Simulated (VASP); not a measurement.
# Hf3Ta2F (R-3m) in VASP: notebook, part 2 of 2

VASP 6.6.1. Earlier steps stand in the parts before.

**3. Single point, PBE**

This run uses another cell than the first one, of 18.91 Å³/atom.

INCAR

```
PREC     = Accurate       # precision mode
ENCUT    = 520            # plane-wave cutoff, eV
EDIFF    = 1E-6           # SCF threshold, eV
ISMEAR   = 0              # smearing method
SIGMA    = 0.1            # smearing width, eV
LREAL    = F              # projectors in reciprocal space
LASPH    = T              # aspherical terms in the spheres
NELM     = 100            # most SCF steps
ALGO     = Normal         # electronic algorithm
ISIF     = 2              # what is computed and relaxed
LWAVE    = F              # write WAVECAR
LCHARG   = F              # write CHGCAR
GGA      = PE             # functional
NBANDS   = 38             # bands
```

KPOINTS

```
regular mesh
0
Gamma
  6 6 6
```

POSCAR

```
Hf3Ta2F
1.0
    3.1076979733      1.7942302614      3.3921721700
   -3.1076979733      1.7942302614      3.3921721700
    0.0000000000     -3.5884605229      3.3921721700
Hf Ta F
3 2 1
Direct
    0.0000000000      0.5000000000      0.0000000000
    0.5000000000      0.0000000000      0.0000000000
    0.0000000000      0.0000000000      0.5000000000
    0.6196613163      0.6196613163      0.6196613163
    0.3803386837      0.3803386837      0.3803386837
    0.0000000000      0.0000000000      0.0000000000
```

Potentials or basis: VASP PAW PBE potentials, release 64 (Hf_pv, Ta_pv, F).

Launch:

```sh
cat potpaw_PBE.64/Hf_pv/POTCAR potpaw_PBE.64/Ta_pv/POTCAR potpaw_PBE.64/F/POTCAR > POTCAR
mpirun -np 1 vasp_std > vasp.out
```

OUTCAR:

```text
PREC = Accurate
   ENCUT = 520
   EDIFF = 1E-6
   ISMEAR = 0
   LREAL = F
   LASPH = T
   NELM = 100
   ISIF = 2
   GGA = PE

 ion  position               nearest neighbor table
   1  0.000  0.500  0.000-   6 2.47   6 2.47   4 2.82   5 2.82   3 3.11   3 3.11   2 3.11   2 3.11
                             4 3.34   5 3.34   5 3.34   4 3.34   2 3.84   2 3.84   3 3.84   3 3.84
   2  0.500  0.000  0.000-   6 2.47   6 2.47   4 2.82   5 2.82   3 3.11   3 3.11   1 3.11   1 3.11
                             5 3.34   4 3.34   5 3.34   4 3.34   1 3.84   1 3.84   3 3.84   3 3.84
   3  0.000  0.000  0.500-   6 2.47   6 2.47   4 2.82   5 2.82   2 3.11   1 3.11   1 3.11   2 3.11
                             4 3.34   5 3.34   4 3.34   5 3.34   1 3.84   1 3.84   2 3.84   2 3.84
   4  0.620  0.620  0.620-   5 2.44   3 2.82   1 2.82   2 2.82   2 3.34   1 3.34   1 3.34   2 3.34
                             3 3.34   3 3.34
   5  0.380  0.380  0.380-   4 2.44   3 2.82   1 2.82   2 2.82   1 3.34   2 3.34   1 3.34   2 3.34
                             3 3.34   3 3.34
   6  0.000  0.000  0.000-   1 2.47   2 2.47   1 2.47   2 2.47   3 2.47   3 2.47

  LATTYP: Found a trigonal (rhomboedric) cell.
 ALAT       =     4.9380037419
 COS(alpha) =     0.2078548357

  Lattice vectors:

 A1 = (   3.1076979733,   1.7942302614,   3.3921721700)
 A2 = (  -3.1076979733,   1.7942302614,   3.3921721700)
 A3 = (   0.0000000000,  -3.5884605229,   3.3921721700)

Analysis of symmetry for initial positions (statically):
=====================================================================
 Subroutine PRICEL returns:
 Original cell was already a primitive cell.

 Routine SETGRP: Setting up the symmetry group for a
 trigonal (rhombohedral) supercell.

 Subroutine GETGRP returns: Found 12 space group operations
 (whereof 12 operations were pure point group operations)
 out of a pool of 12 trial point group operations.

The static configuration has the point symmetry D_3d.

Analysis of symmetry for dynamics (positions and initial velocities):
=====================================================================
 Subroutine PRICEL returns:
 Original cell was already a primitive cell.

 Routine SETGRP: Setting up the symmetry group for a
 trigonal (rhombohedral) supercell.

 Subroutine GETGRP returns: Found 12 space group operations
 (whereof 12 operations were pure point group operations)
 out of a pool of 12 trial point group operations.

The dynamic configuration has the point symmetry D_3d.

 Subroutine INISYM returns: Found 12 space group operations
 (whereof 12 operations are pure point group operations),
 and found     1 'primitive' translations

----------------------------------------------------------------------------------------

                                     Primitive cell

  volume of cell :     113.4870

  direct lattice vectors                    reciprocal lattice vectors
     3.107697973  1.794230261  3.392172170     0.160890796  0.092890344  0.098265453
    -3.107697973  1.794230261  3.392172170    -0.160890796  0.092890344  0.098265453
     0.000000000 -3.588460523  3.392172170     0.000000000 -0.185780689  0.098265453

  length of vectors
     4.938003742  4.938003742  4.938003742     0.210167941  0.210167941  0.210167941

  position of ions in fractional coordinates (direct lattice)
     0.000000000  0.500000000  0.000000000
     0.500000000  0.000000000  0.000000000
[... 47 lines left out ...]
  0.333333  0.166667 -0.000000     12.000000
[... 16 lines left out ...]
  0.500000  0.500000  0.166667      6.000000
 -0.333333  0.500000  0.166667     12.000000
 [... further k-points ...]
   k-points           NKPTS =     32   k-points in BZ     NKDIM =     32   number of bands    NBANDS=     38
   number of dos      NEDOS =    301   number of ions     NIONS =      6
   total plane-waves  NPLWV =  64000
   dimension x,y,z NGX =    40 NGY =   40 NGZ =   40
   dimension x,y,z NGXF=    80 NGYF=   80 NGZF=   80
   ions per type =               3   2   1
   NGX,Y,Z   is equivalent  to a cutoff of  13.47, 13.47, 13.47 a.u.
   NGXF,Y,Z  is equivalent  to a cutoff of  26.93, 26.93, 26.93 a.u.
 SYSTEM =  unknown system
   PREC   = accura    normal or accurate (medium, high low for compatibility)
   ISTART =      0    job   : 0-new  1-cont  2-samecut
   ICHARG =      2    charge: 1-file 2-atom 10-const
   ISPIN  =      1    spin polarized calculation?
   LNONCOLLINEAR =      F non collinear calculations
   LSORBIT =      F    spin-orbit coupling
   LASPH  =      T    aspherical Exc in radial PAW
   ENCUT  =  520.0 eV  38.22 Ry    6.18 a.u.   9.18  9.18  9.18*2*pi/ulx,y,z
   NELM   =    100;   NELMIN=  2; NELMDL= -5     # of ELM steps
   EDIFF  = 0.1E-05   stopping-criterion for ELM
   LREAL  =      F    real-space projection
   EDIFFG = 0.1E-04   stopping-criterion for IOM
   NSW    =      0    number of steps for IOM
   IBRION =     -1    ionic relax: 0-MD 1-quasi-New 2-CG
   NFREE  =      0    steps in history (QN), initial steepest desc. (CG)
   ISIF   =      2    stress and relaxation
   ISYM   =      2    0-nonsym 1-usesym 2-fastsym
   POTIM  = 0.5000    time-step for ionic-motion
   TEBEG  =    0.0;   TEEND  =   0.0 temperature during run
   PSTRESS=    0.0 pullay stress
   NELECT =      59.0000    total number of electrons
   NUPDOWN=      -1.0000    fix difference up-down
   EMIN   =  10.00;   EMAX   =-10.00  energy-range for DOS
   EFERMI =   0.00;   METHOD = LEGACY
   ISMEAR =     0;   SIGMA  =   0.10  broadening in eV -4-tet -1-fermi 0-gaus
   EFERMI_NEDOS =   21; number of points for ismear=-14 and -15
   IALGO  =     38    algorithm
   IMIX   =      4    mixing-type and parameters
     AMIX     =   0.40;   BMIX     =  1.00
     AMIX_MAG =   1.60;   BMIX_MAG =  1.00
  volume/ion in A,a.u.               =      18.91       127.64
  Fermi-wavevector in a.u.,A,eV,Ry     =   1.316366  2.487572 23.576455  1.732821
  Thomas-Fermi vector in A             =   2.446484
   LORBIT       =      0    0 simple, 1 ext, 2 COOP (PROOUT), +10 PAW based schemes
   GGA     = PE    functional components
   LHFCALC =     F    Hartree Fock is set to
   AEXX    =    0.0000 exact exchange contribution
   IVDW    =     0    specifies the selected vdW correction
   LEPSILON=     F    determine dielectric tensor
   LRPA    =     F    only Hartree local field effects (RPA)
 non-spin polarized calculation
 Gauss-broadening in eV      SIGMA  =   0.10
  energy-cutoff  :      520.00
  volume of cell :      113.49
 maximum number of plane-waves:      3102
 NGX is ok and might be reduce to    40

 number of electron      59.0000006 magnetization

 Free energy of the ion-electron system (eV)
  ---------------------------------------------------
  ext. energy  EPLUGINS =         0.00000000
  ---------------------------------------------------
  free energy    TOTEN  =       -56.52219894 eV

  energy without entropy =      -56.49102091  energy(sigma->0) =      -56.50660993

 E-fermi :   5.0432     XC(G=0): -11.5835

 val. band max:        5.0351154292   @ k =   0.3333   0.1667  -0.0000
 cond. band min:       5.0575216004   @ k =  -0.1667   0.1667   0.0000
 fundamental gap:      0.0224061711
 Fermi energy:         5.0431831044

 k-point     1 :       0.0000    0.0000    0.0000
  band No.  band energies     occupation
      1     -29.7630      2.00000
      2     -28.9901      2.00000
      3     -28.9901      2.00000
      4     -28.8121      2.00000
      5     -28.8121      2.00000
      6     -28.3747      2.00000
[... 973 lines left out ...]
     37       7.7603      0.00000
     38       8.0170      0.00000

 [... further k-points ...]

------------------------ aborting loop because EDIFF is reached ----------------------------------------

  FORCE on cell =-STRESS in cart. coord.  units (eV):
  Direction    XX          YY          ZZ          XY          YZ          ZX
  --------------------------------------------------------------------------------------
  -------------------------------------------------------------------------------------
  Total       -0.4378075     -0.4378075     -0.4797097      0.0000000      0.0000000      0.0000000
  in kB       -6.1808418     -6.1808418     -6.7724055      0.0000000      0.0000000      0.0000000
  external PRESSURE =      -6.3780297 kB  Pullay stress =       0.0000000 kB

 VOLUME and BASIS-vectors are now :
 -----------------------------------------------------------------------------
  energy-cutoff  :      520.00
  volume of cell :      113.49
      direct lattice vectors                 reciprocal lattice vectors
     3.107697973  1.794230261  3.392172170     0.160890796  0.092890344  0.098265453
    -3.107697973  1.794230261  3.392172170    -0.160890796  0.092890344  0.098265453
     0.000000000 -3.588460523  3.392172170     0.000000000 -0.185780689  0.098265453

 POSITION                                       TOTAL-FORCE (eV/Angst)
 -----------------------------------------------------------------------------------
     -1.55385      0.89712      1.69609         0.000000     -0.000000     -0.000000
      1.55385      0.89712      1.69609         0.000000     -0.000000     -0.000000
      0.00000     -1.79423      1.69609         0.000000     -0.000000     -0.000000
      0.00000     -0.00000      6.30599        -0.000000     -0.000000      0.077542
      0.00000     -0.00000      3.87052        -0.000000      0.000000     -0.077542
      0.00000      0.00000      0.00000        -0.000000     -0.000000     -0.000000
 -----------------------------------------------------------------------------------
    total drift:                               -0.000000      0.000000      0.000000

  FREE ENERGIE OF THE ION-ELECTRON SYSTEM (eV)
  ---------------------------------------------------
  free  energy   TOTEN  =       -56.5221989449 eV

  energy  without entropy=      -56.4910209125  energy(sigma->0) =      -56.50660993
```

Wall time 2 min (1 thread of Intel Xeon Platinum 8259CL at 2.50GHz (Skylake/Cascade Lake), shared host); peak memory 0.31 GiB.

What came out:

```
Free energy            : -56.5222 eV
Pressure               : -0.6 GPa
Largest force          : 0.078 eV/Å
Band gap on the k mesh : zero (an odd number of electrons rules out a gap without spin polarisation)
```

Forces in eV/Å, atoms in the order of the input:
```
Hf   0.000  0.000  0.000
Hf   0.000  0.000  0.000
Hf   0.000  0.000  0.000
Ta   0.000  0.000  0.078
Ta   0.000  0.000 -0.078
F    0.000  0.000  0.000
```

Levels at points of the mesh, in eV from the Fermi level:
| k point | band 26 | band 27 | band 28 | band 29 | band 30 | band 31 | band 32 | band 33 |
| --- | --- | --- | --- | --- | --- | --- | --- | --- |
| (0.00, 0.00, 0.00) | -1.35 | -1.35 | -0.56 | 0.33 | 0.70 | 0.70 | 0.78 | 0.78 |
| (0.50, 0.00, 0.00) | -1.64 | -0.95 | -0.57 | -0.49 | -0.30 | 0.36 | 1.17 | 1.21 |
| (0.50, 0.50, 0.00) | -1.57 | -1.29 | -0.86 | -0.50 | 0.35 | 0.46 | 0.58 | 0.85 |
| (0.50, 0.50, 0.50) | -0.89 | -0.35 | -0.35 | -0.12 | -0.12 | 0.71 | 0.71 | 1.12 |

Caveat: spin-orbit coupling is left out, which moves the levels of the heavy elements.

**4. Relaxation of cell and atoms, PBE**

INCAR

```
SYSTEM = Hf3Ta2F
  ALGO = Normal
  EDIFF = 1E-6
  EDIFFG = -0.04
  ENCUT = 600
  GGA = PE
  IBRION = 2
  ISIF = 3
  ISMEAR = 0
  LASPH = .TRUE.
  LCHARG = .FALSE.
  LREAL = .FALSE.
  LWAVE = .FALSE.
  NELM = 60
  NSW = 90
  PREC = Accurate
  SIGMA = 0.1
```

KPOINTS

```
k-points
0
G
  6 6 6
  0 0 0
```

POSCAR

```
Hf3Ta2F
1.0
    2.6867844800      1.5512157400      4.1109169500
   -2.6867844800      1.5512157400      4.1109169500
    0.0000000000     -3.1024314800      4.1109169500
Hf Ta F
3 2 1
Direct
    0.0000000000      0.5000000000      0.0000000000
    0.5000000000      0.0000000000      0.0000000000
    0.0000000000      0.0000000000      0.5000000000
    0.6272294500      0.6272294500      0.6272294500
    0.3727705500      0.3727705500      0.3727705500
    0.0000000000      0.0000000000      0.0000000000
```

Launch:

```sh
cat potpaw_PBE.64/Hf_pv/POTCAR potpaw_PBE.64/Ta_pv/POTCAR potpaw_PBE.64/F/POTCAR > POTCAR
mpirun -np 1 vasp_std > vasp.out
```

It took 20 min on 1 thread of Intel Xeon Platinum 8259CL at 2.50GHz (Skylake/Cascade Lake), shared host; peak memory 0.36 GiB.

Results (log left out):

* Free energy: -56.5113 eV
* Relaxed volume: 18.81 Å³/atom
* Relaxed cell: a = 4.929 Å, b = 4.929 Å, c = 4.929 Å, α = 78.01°, β = 78.01°, γ = 78.01°
* Space group after relaxing (to 0.1 Å): R-3m (No. 166)
* Energy gained by relaxing: 513.3 meV/atom
* Ionic steps: 12
* Pressure after relaxing: -0.1 GPa
* Largest force after relaxing: 0.007 eV/Å
* Band gap on the k mesh: zero (an odd number of electrons rules out a gap without spin polarisation)

Forces on the atoms (eV/Å):
```
Hf   0.000  0.000  0.000
Hf   0.000  0.000  0.000
Hf   0.000  0.000  0.000
Ta   0.000  0.000  0.007
Ta   0.000  0.000 -0.007
F    0.000  0.000  0.000
```

Stress tensor (GPa, compression positive):
```
-0.17  0.00  0.00
 0.00 -0.17  0.00
 0.00  0.00  0.01
```

Step by step:
| step | energy change (eV) | largest force (eV/Å) | pressure (GPa) | volume (Å³) |
| --- | --- | --- | --- | --- |
| 1 | 0.0000 | 0.8859 | 15.13 | 102.80 |
| 2 | -0.7262 | 1.4250 | -12.02 | 128.39 |
| 3 | -0.9621 | 1.3479 | -4.89 | 118.80 |
| 4 | -2.1228 | 0.9938 | -4.43 | 117.25 |
| 5 | -2.7223 | 3.8695 | 1.12 | 113.45 |
| 6 | -2.8353 | 0.5231 | -2.91 | 115.48 |
| 7 | -2.9122 | 1.3054 | -2.01 | 114.88 |
| 8 | -2.9178 | 1.5518 | -1.71 | 114.71 |
| 9 | -3.0405 | 0.5061 | 2.96 | 110.61 |
| 10 | -3.0545 | 0.7966 | 1.72 | 111.58 |
| 11 | -3.0466 | 0.7667 | -2.03 | 114.48 |
| 12 | -3.0797 | 0.0070 | -0.11 | 112.88 |

Final structure:
```
CELL_PARAMETERS angstrom
3.10241 1.79117 3.38566
-3.10241 1.79117 3.38566
0.00000 -3.58235 3.38566
ATOMIC_POSITIONS crystal
Hf 0.00000 0.50000 0.00000
Hf 0.50000 0.00000 0.00000
Hf 0.00000 0.00000 0.50000
Ta 0.61996 0.61996 0.61996
Ta 0.38004 0.38004 0.38004
F 0.00000 0.00000 0.00000
```

Levels at points of the mesh, in eV from the Fermi level:
```csv
k point,band 25,band 26,band 27,band 28,band 29,band 30,band 31,band 32,band 33,band 34
"(0.00, 0.00, 0.00)",-1.58,-1.36,-1.36,-0.55,0.33,0.70,0.70,0.78,0.78,1.52
"(0.50, 0.00, 0.00)",-1.83,-1.65,-0.96,-0.57,-0.49,-0.30,0.37,1.18,1.22,2.23
"(0.50, 0.50, 0.00)",-1.69,-1.59,-1.30,-0.87,-0.50,0.35,0.46,0.58,0.83,1.41
"(0.50, 0.50, 0.50)",-0.89,-0.89,-0.37,-0.37,-0.12,-0.12,0.70,0.70,1.14,1.56
```

Caveat: spin-orbit coupling is left out, which moves the levels of the heavy elements.

**5. Single point, PBE, collinear spin**

INCAR

```
SYSTEM = Hf3Ta2F
ALGO = Normal
EDIFF = 1E-7
ENCUT = 520
GGA = PE
ISIF = 2
ISMEAR = 0
ISPIN = 2
LASPH = .True.
LCHARG = .False.
LMAXMIX = 4
LORBIT = 11
LREAL = .False.
LWAVE = .False.
MAGMOM = 0 0 0 1 1 0
NBANDS = 42
NELM = 150
PREC = Accurate
SIGMA = 0.1
```

KPOINTS

```
k-points
0
Gamma
  6 6 6
  0 0 0
```

POSCAR is that of step 4.

Launch:

```sh
cat potpaw_PBE.64/Hf_pv/POTCAR potpaw_PBE.64/Ta_pv/POTCAR potpaw_PBE.64/F/POTCAR > POTCAR
mpirun -np 1 vasp_std > vasp.out
```

Run time: 6.1 min. Hardware: 1 thread of Intel Xeon Platinum 8259CL at 2.50GHz (Skylake/Cascade Lake), shared host; peak memory 0.42 GiB.

The run converged. Its results:

| Item | Value |
| --- | --- |
| Free energy | -53.4289 eV |
| Pressure | 15.1 GPa |
| Largest force | 0.886 eV/Å |
| Net moment | 0.00 μB per cell |
| Valence electrons inside the program's atomic spheres | Hf 8.78; Ta 8.79; F 6.03 |

Forces in eV/Å, atoms in the order of the input:
```
Hf   0.000  0.000  0.000
Hf   0.000  0.000  0.000
Hf   0.000  0.000  0.000
Ta   0.000  0.000 -0.886
Ta   0.000  0.000  0.886
F    0.000  0.000  0.000
```

Stress tensor (GPa, compression positive):
```
21.91  0.00  0.00
 0.00 21.91  0.00
 0.00  0.00  1.56
```

Levels at points of the mesh, in eV from the Fermi level:
Spin up:
```
           k point  band 26  band 27  band 28  band 29  band 30  band 31  band 32  band 33
(0.00, 0.00, 0.00)    -0.99    -0.99    -0.73    -0.73     0.69     0.71     0.71     0.94
(0.50, 0.00, 0.00)    -1.07    -0.69    -0.63     0.09     0.19     0.53     1.00     1.17
(0.50, 0.50, 0.00)    -0.98    -0.91    -0.76    -0.48     0.33     0.37     0.38     1.14
(0.50, 0.50, 0.50)    -1.09    -1.09    -0.46    -0.46     0.28     0.28     0.69     0.69
```
Spin down:
```csv
k point,band 26,band 27,band 28,band 29,band 30,band 31,band 32,band 33
"(0.00, 0.00, 0.00)",-0.99,-0.99,-0.73,-0.73,0.69,0.71,0.71,0.94
"(0.50, 0.00, 0.00)",-1.07,-0.69,-0.63,0.09,0.19,0.53,1.00,1.17
"(0.50, 0.50, 0.00)",-0.98,-0.91,-0.76,-0.48,0.33,0.37,0.38,1.14
"(0.50, 0.50, 0.50)",-1.09,-1.09,-0.46,-0.46,0.28,0.28,0.69,0.69
```

Caveat: the stress differs along the axes, from 2 to 22 GPa; spin-orbit coupling is left out, which moves the levels of the heavy elements.

**6. The runs side by side**

```csv
task,spin,cell,cutoff (eV),gap on the mesh (eV),pressure (GPa),largest force (eV/Å)
single point,off,"a = 5.150 Å, angles 62.9°, 6 atoms, atomic positions A",520,none,15.1,0.89
single point,off,"a = 4.938 Å, angles 78.0°, 6 atoms, atomic positions B",520,none,-0.6,0.08
relaxation of cell and atoms,off,"relaxed from a = 5.150 Å, angles 62.9°, 6 atoms, atomic positions A",600,none,-0.1,0.01
single point,collinear,"a = 5.150 Å, angles 62.9°, 6 atoms, atomic positions A",520,none,15.1,0.89
```

Alike in all rows: level PBE; potentials or basis VASP PAW PBE potentials, release 64 (Hf_pv, Ta_pv, F); k mesh 6 × 6 × 6; smearing gaussian 0.1 eV.

Caveats: spin-orbit coupling is left out, which moves the levels of the heavy elements; the stress differs along the axes, from 2 to 22 GPa (at least some runs).

Absolute energies hang on the potentials; compare differences alone.

The gap in the log of VASP goes by the Fermi energy; the results here count the filled bands.